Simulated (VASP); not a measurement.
Set up this calculation in VASP 6.6.1, as the native input.

```
Task                   : relaxation of cell and atoms
Functional             : LDA
Potentials or basis    : VASP PAW PBE potentials, release 64 (Eu)
Cutoff                 : 600 eV
k mesh                 : 6 × 6 × 6
Occupations            : fermi-dirac, width 0.02 eV
Spin                   : collinear spin, ferromagnetic start
Starting moments       : [7.0] μB
Dipole correction      : no
Further INCAR settings : ALGO = Normal; EDIFF = 1e-07; IBRION = 2; EDIFFG = -0.01; NSW = 80; ISIF = 3
```

The structure of Eu lies in POSCAR:

```
Eu
1.0
   -2.3030000000      2.3030000000      2.3030000000
    2.3030000000     -2.3030000000      2.3030000000
    2.3030000000      2.3030000000     -2.3030000000
Eu
1
Direct
    0.0000000000      0.0000000000      0.0000000000
```

These files were run (other wordings do the same):

INCAR

```
SYSTEM = Eu
PREC = Accurate
ENCUT = 600
EDIFF = 1E-7
ISMEAR = -1
SIGMA = 0.02
LREAL = .False.
LASPH = .True.
NELM = 200
ALGO = Normal
ISIF = 3
LWAVE = .False.
LCHARG = .False.
ISPIN = 2
MAGMOM = 7
LORBIT = 11
LMAXMIX = 6
GGA = CA
IBRION = 2
NSW = 80
EDIFFG = -0.01
GGA_COMPAT = .False.
NELMIN = 4
```

KPOINTS

```
regular mesh
0
Gamma
  6 6 6
  0 0 0
```

Potentials or basis: VASP PAW PBE potentials, release 64 (Eu).

Command:

```console
$ cat potpaw_PBE.64/Eu/POTCAR > POTCAR
$ mpirun -np 1 vasp_std > vasp.out
```

Results of the run:

- Relaxed volume: 34.19 Å³/atom
- Relaxed cell: a = 3.541 Å, b = 3.541 Å, c = 3.541 Å, α = 109.47°, β = 109.47°, γ = 109.47°
- Space group after relaxing (to 0.1 Å): Im-3m (No. 229)
- Energy gained by relaxing: 234.9 meV/atom
- Ionic steps: 21
- Pressure after relaxing: 0.0 GPa
- Net moment: 7.24 μB per cell
- Site moments: Eu +6.67 μB
- Valence electrons inside the program's atomic spheres: Eu 14.73

Caveat: the volume moved by over 15 % at a fixed basis, so the end points are rough; the PAW data sets were made with another functional, which shifts forces and pressure a little; semilocal functionals describe open f shells poorly, which spoils levels, moments and volumes.

Wall time 15 min on 1 thread of Intel Xeon 8259CL, on a shared host, peak memory 0.21 GiB.
